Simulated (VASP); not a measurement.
# Mg2O (P-3m1) in VASP: further runs

Runs on Mg2O. Level: PBE. Tasks: single point.

All numbers are computed with VASP 6.6.1; they aren't measurements. Logs are shortened: lines on timing, memory, paths and dates and some standing lists are left out, and cuts for length are marked.

### Step 1. The cell of the first run

It takes space group P-3m1 (No. 164, trigonal). Conventional cell: a = 3.074 Å, b = 3.074 Å, c = 10.137 Å, α = 90.00°, β = 90.00°, γ = 120.00°. Within 2.8 Å of Mg (site symmetry -3m) lie 6 O at 2.15 Å. Mg (site symmetry 3m) has 3 O at 2.17 Å within 2.9 Å. Mg (site symmetry -3m) has 12 Mg at 3.07 to 3.15 Å within 4.0 Å. O (site symmetry 3m) has 6 Mg at 2.15 to 2.17 Å within 2.8 Å.

### Step 2. Single point, PBE, collinear spin, ferromagnetic start

INCAR reads:

```
SYSTEM = Mg2O
  PREC = Accurate
  ENCUT = 600
  EDIFF = 1E-6
  ISMEAR = 0
  SIGMA = 0.1
  LREAL = .FALSE.
  LASPH = .TRUE.
  NELM = 200
  ALGO = Normal
  ISIF = 2
  LWAVE = .FALSE.
  LCHARG = .FALSE.
  ISPIN = 2
  MAGMOM = 0 0 0 0 1 1
  LORBIT = 11
  GGA = PE
  NBANDS = 23
  GGA_COMPAT = .FALSE.
```

KPOINTS reads:

```
regular mesh
0
G
  6 6 2
  0 0 0
```

POSCAR reads:

```
Mg2O
1.0
    3.0737580540      0.0000000000      0.0000000000
   -1.5368790270      2.6619525599      0.0000000000
    0.0000000000      0.0000000000     10.1371509229
Mg O
4 2
Direct
    0.0000000000      0.0000000000      0.0000000000
    0.3333333333      0.6666666667      0.7567731668
    0.6666666667      0.3333333333      0.2432268332
    0.0000000000      0.0000000000      0.5000000000
    0.3333333333      0.6666666667      0.1201439867
    0.6666666667      0.3333333333      0.8798560133
```

Potentials or basis: VASP PAW PBE potentials, release 64 (Mg, O).

Started as:

```sh
$ cat potpaw_PBE.64/Mg/POTCAR potpaw_PBE.64/O/POTCAR > POTCAR
$ mpirun -np 1 vasp_std > vasp.out
```

OUTCAR:

```text
SYSTEM = Mg2O
   PREC = Accurate
   ENCUT = 600
   EDIFF = 1E-6
   ISMEAR = 0
   LREAL = .FALSE.
   LASPH = .TRUE.
   NELM = 200
   ISIF = 2
   ISPIN = 2
   LORBIT = 11
   GGA = PE

 ion  position               nearest neighbor table
   1  0.000  0.000  0.000-   5 2.15   6 2.15   6 2.15   5 2.15   6 2.15   5 2.15   2 3.04   3 3.04
                             2 3.04   3 3.04   3 3.04   2 3.04
   2  0.333  0.667  0.757-   6 2.17   6 2.17   6 2.17   1 3.04   1 3.04   1 3.04   4 3.15   4 3.15
                             4 3.15
   3  0.667  0.333  0.243-   5 2.17   5 2.17   5 2.17   1 3.04   1 3.04   1 3.04   4 3.15   4 3.15
                             4 3.15
   4  0.000  0.000  0.500-   2 3.15   3 3.15   3 3.15   2 3.15   3 3.15   2 3.15
   5  0.333  0.667  0.120-   1 2.15   1 2.15   1 2.15   3 2.17   3 2.17   3 2.17
   6  0.667  0.333  0.880-   1 2.15   1 2.15   1 2.15   2 2.17   2 2.17   2 2.17

  LATTYP: Found a hexagonal cell.
 ALAT       =     3.0737580540
 C/A-ratio  =     3.2979664452

  Lattice vectors:

 A1 = (   3.0737580540,   0.0000000000,   0.0000000000)
 A2 = (  -1.5368790270,   2.6619525599,   0.0000000000)
 A3 = (   0.0000000000,   0.0000000000,  10.1371509229)

Analysis of symmetry for initial positions (statically):
=====================================================================
 Subroutine PRICEL returns:
 Original cell was already a primitive cell.

 Routine SETGRP: Setting up the symmetry group for a
 hexagonal supercell.

 Subroutine GETGRP returns: Found 12 space group operations
 (whereof 12 operations were pure point group operations)
 out of a pool of 24 trial point group operations.

The static configuration has the point symmetry D_3d.

Analysis of symmetry for dynamics (positions and initial velocities):
=====================================================================
 Subroutine PRICEL returns:
 Original cell was already a primitive cell.

 Routine SETGRP: Setting up the symmetry group for a
 hexagonal supercell.

 Subroutine GETGRP returns: Found 12 space group operations
 (whereof 12 operations were pure point group operations)
 out of a pool of 24 trial point group operations.

The dynamic configuration has the point symmetry D_3d.

Analysis of structural, dynamic, and magnetic symmetry:
=====================================================================
 Subroutine PRICEL returns:
 Original cell was already a primitive cell.

 Routine SETGRP: Setting up the symmetry group for a
 hexagonal supercell.

 Subroutine GETGRP returns: Found 12 space group operations
 (whereof 12 operations were pure point group operations)
 out of a pool of 24 trial point group operations.

[... 137 lines left out ...]

 number of electron      19.9999998 magnetization      -0.0003371

 Free energy of the ion-electron system (eV)
  ---------------------------------------------------
  ext. energy  EPLUGINS =         0.00000000
  ---------------------------------------------------
  free energy    TOTEN  =       -25.91776767 eV

  energy without entropy =      -25.90702795  energy(sigma->0) =      -25.91239781

 E-fermi :   4.8766     XC(G=0):  -9.7045

 val. band max:        4.8675891833   @ k =   0.3333   0.3333   0.0000
 cond. band min:       4.9161757640   @ k =   0.5000   0.0000   0.0000
 fundamental gap:      0.0485865806
 Fermi energy:         4.8765977990

 spin component 1

 k-point     1 :       0.0000    0.0000    0.0000
  band No.  band energies     occupation
      1     -15.7364      1.00000
      2     -15.1417      1.00000
      3      -3.0589      1.00000
      4      -1.4651      1.00000
      5      -1.2490      1.00000
      6       0.3970      1.00000
[... 339 lines left out ...]
     21      12.9003      0.00000
     22      15.2065      0.00000
 Fermi energy:         4.8765977990

 spin component 2

 k-point     1 :       0.0000    0.0000    0.0000
  band No.  band energies     occupation
      1     -15.7363      1.00000
      2     -15.1416      1.00000
      3      -3.0590      1.00000
      4      -1.4651      1.00000
      5      -1.2493      1.00000
      6       0.3970      1.00000
[... 339 lines left out ...]
     21      12.9002      0.00000
     22      15.2064      0.00000
 [bands above 22 left out]

------------------------ aborting loop because EDIFF is reached ----------------------------------------

  FORCE on cell =-STRESS in cart. coord.  units (eV):
  Direction    XX          YY          ZZ          XY          YZ          ZX
  --------------------------------------------------------------------------------------
  -------------------------------------------------------------------------------------
  Total       -0.2262466     -0.2262466     -0.4378945      0.0000000      0.0000000      0.0000000
  in kB       -4.3702542     -4.3702542     -8.4585153      0.0000000      0.0000000      0.0000000
  external PRESSURE =      -5.7330079 kB  Pullay stress =       0.0000000 kB

 VOLUME and BASIS-vectors are now :
 -----------------------------------------------------------------------------
  energy-cutoff  :      600.00
  volume of cell :       82.94
      direct lattice vectors                 reciprocal lattice vectors
     3.073758054  0.000000000  0.000000000     0.325334650  0.187832048  0.000000000
    -1.536879027  2.661952560  0.000000000     0.000000000  0.375664095  0.000000000
     0.000000000  0.000000000 10.137150923     0.000000000  0.000000000  0.098647047

 POSITION                                       TOTAL-FORCE (eV/Angst)
 -----------------------------------------------------------------------------------
      0.00000      0.00000      0.00000        -0.000000      0.000000     -0.000000
     -0.00000      1.77464      7.67152        -0.000000      0.000000     -0.063901
      1.53688      0.88732      2.46563        -0.000000      0.000000      0.063901
      0.00000      0.00000      5.06858        -0.000000      0.000000     -0.000000
     -0.00000      1.77464      1.21792         0.000000     -0.000000     -0.056755
      1.53688      0.88732      8.91923        -0.000000      0.000000      0.056755
 -----------------------------------------------------------------------------------
    total drift:                               -0.000000      0.000000     -0.000000

  FREE ENERGIE OF THE ION-ELECTRON SYSTEM (eV)
  ---------------------------------------------------
  free  energy   TOTEN  =       -25.9177676714 eV

  energy  without entropy=      -25.9070279464  energy(sigma->0) =      -25.91239781

 total charge

# of ion       s       p       d       tot
------------------------------------------
    1        0.141   0.159   0.067   0.367
    2        0.178   0.145   0.040   0.362
    3        0.178   0.145   0.040   0.362
    4        0.203   0.146   0.014   0.363
    5        1.546   3.503   0.000   5.049
    6        1.546   3.503   0.000   5.049
--------------------------------------------------
tot          3.791   7.601   0.161  11.553

 magnetization (x)

# of ion       s       p       d       tot
------------------------------------------
    1       -0.000  -0.000  -0.000  -0.000
    2       -0.000  -0.000  -0.000  -0.000
    3       -0.000  -0.000  -0.000  -0.000
    4       -0.000  -0.000  -0.000  -0.000
    5       -0.000   0.000   0.000   0.000
    6       -0.000   0.000   0.000   0.000
--------------------------------------------------
tot         -0.000  -0.000  -0.000  -0.000
```

OSZICAR:

```text
N       E                     dE             d eps       ncg     rms          rms(c)
DAV:   1     0.800300276314E+02    0.80030E+02   -0.92221E+03  1312   0.823E+02
DAV:   2    -0.214849932936E+02   -0.10152E+03   -0.94745E+02  1568   0.162E+02
DAV:   3    -0.287766226533E+02   -0.72916E+01   -0.72463E+01  1684   0.431E+01
DAV:   4    -0.288162215934E+02   -0.39599E-01   -0.39595E-01  1422   0.363E+00
[... 10 lines left out ...]
DAV:  15    -0.259177344698E+02   -0.20940E-04   -0.32708E-05  1437   0.129E-02    0.775E-03
DAV:  16    -0.259177512082E+02   -0.16738E-04   -0.43817E-05  1425   0.143E-02    0.585E-03
DAV:  17    -0.259177655424E+02   -0.14334E-04   -0.12087E-04  1429   0.203E-02    0.247E-03
DAV:  18    -0.259177675572E+02   -0.20148E-05   -0.25639E-05  1418   0.114E-02    0.141E-03
DAV:  19    -0.259177676714E+02   -0.11418E-06   -0.12904E-06  1230   0.359E-03
   1 F= -.25917768E+02 E0= -.25912398E+02  d E =-.107397E-01  mag=    -0.0001
```

stdout:

```text
POSCAR found type information on POSCAR MgO
 POSCAR found :  2 types and       6 ions
 scaLAPACK will be used
 LDA part: xc-table for (Slater+PW92), standard interpolation
 POSCAR, INCAR and KPOINTS ok, starting setup
 FFT: planning ... GRIDC
 FFT: planning ... GRID_SOFT
 FFT: planning ... GRID
 WAVECAR not read
 entering main loop
```

It took 1.7 min on 1 thread of Intel Xeon (Emerald Rapids), shared host; peak memory 0.31 GiB.

Results:

* Free energy: -25.9178 eV
* Pressure: -0.6 GPa
* Largest force: 0.064 eV/Å
* Band gap on the k mesh: zero (filled and empty bands overlap)
* Net moment: 0.00 μB per cell
* Valence electrons inside the program's atomic spheres: Mg 0.37, 0.36 (each value once); O 5.05

Forces on the atoms (eV/Å):
```
Mg   0.000  0.000  0.000
Mg   0.000  0.000 -0.064
Mg   0.000  0.000  0.064
Mg   0.000  0.000  0.000
O    0.000  0.000 -0.057
O    0.000  0.000  0.057
```

Levels at points of the mesh, in eV from the Fermi level:
Spin up:
```csv
k point,band 6,band 7,band 8,band 9,band 10,band 11,band 12,band 13,band 14,band 15
"(0.00, 0.00, 0.00)",-4.48,-4.48,-4.16,-4.16,-2.97,-0.88,2.53,3.04,6.19,8.52
"(0.50, 0.00, 0.00)",-5.31,-5.12,-4.74,-1.59,-1.30,0.04,1.12,3.35,4.22,5.56
"(0.00, 0.00, 0.50)",-4.48,-4.48,-4.16,-4.16,-3.89,0.26,1.14,3.69,6.19,9.38
"(0.50, 0.00, 0.50)",-5.31,-5.12,-4.74,-1.61,-1.39,0.24,1.11,3.09,4.57,5.11
```
Spin down:
```
           k point  band 7  band 8  band 9  band 10  band 11  band 12  band 13  band 14
(0.00, 0.00, 0.00)   -4.48   -4.16   -4.16    -2.97    -0.88     2.53     3.04     6.19
(0.50, 0.00, 0.00)   -5.12   -4.74   -1.59    -1.30     0.04     1.12     3.35     4.22
(0.00, 0.00, 0.50)   -4.48   -4.16   -4.16    -3.89     0.26     1.14     3.69     6.19
(0.50, 0.00, 0.50)   -5.12   -4.74   -1.61    -1.39     0.24     1.11     3.09     4.57
```

Caveat: the k points lie up to 0.39 Å⁻¹ apart, too coarse for converged energies and pressures of a metal.

### Step 3. Single point, PBE

INCAR reads:

```
SYSTEM = Mg2O
PREC     = Accurate       ! precision mode
ENCUT    = 600            ! plane-wave cutoff, eV
EDIFF    = 1E-6           ! SCF threshold, eV
ISMEAR   = 0              ! smearing method
SIGMA    = 0.1            ! smearing width, eV
LREAL    = .False.        ! projectors in reciprocal space
LASPH    = .True.         ! aspherical terms in the spheres
NELM     = 120            ! most SCF steps
ALGO     = Normal         ! electronic algorithm
ISIF     = 2              ! what is computed and relaxed
LWAVE    = .False.        ! write WAVECAR
LCHARG   = .False.        ! write CHGCAR
GGA      = PE             ! functional
NBANDS   = 19             ! bands
GGA_COMPAT= .False.
```

KPOINTS reads:

```
Automatic mesh
0
Gamma
  6 6 2
  0 0 0
```

POSCAR is that of step 2.

Potentials or basis: VASP PAW PBE potentials, release 64 (Mg, O).

Started as:

```sh
$ cat potpaw_PBE.64/Mg/POTCAR potpaw_PBE.64/O/POTCAR > POTCAR
$ mpirun -np 1 vasp_std > vasp.out
```

Run time: 38 s. Hardware: 1 thread of Intel Xeon 8481C, shared host; peak memory 0.24 GiB.

It converged, with:

- Free energy: -25.9178 eV
- Pressure: -0.6 GPa
- Largest force: 0.064 eV/Å
- Band gap on the k mesh: zero (bands 10 and 11 overlap by 0.88 eV)

Forces in eV/Å, atoms in the order of the input:
```
Mg   0.000  0.000  0.000
Mg   0.000  0.000 -0.064
Mg   0.000  0.000  0.064
Mg   0.000  0.000  0.000
O    0.000  0.000 -0.057
O    0.000  0.000  0.057
```

Stress tensor (GPa, compression positive):
```
-0.44  0.00  0.00
 0.00 -0.44  0.00
 0.00  0.00 -0.85
```

Levels at points of the mesh, in eV from the Fermi level:
```csv
k point,band 7,band 8,band 9,band 10,band 11,band 12,band 13,band 14
"(0.00, 0.00, 0.00)",-4.48,-4.16,-4.16,-2.97,-0.88,2.53,3.04,6.19
"(0.50, 0.00, 0.00)",-5.12,-4.74,-1.59,-1.30,0.04,1.12,3.35,4.22
"(0.00, 0.00, 0.50)",-4.48,-4.16,-4.16,-3.89,0.26,1.14,3.69,6.19
"(0.50, 0.00, 0.50)",-5.12,-4.74,-1.61,-1.39,0.24,1.11,3.09,4.57
```

Caveat: the k points lie up to 0.39 Å⁻¹ apart, too coarse for converged energies and pressures of a metal.

The gap in the log of VASP goes by the Fermi energy; the results here count the filled bands.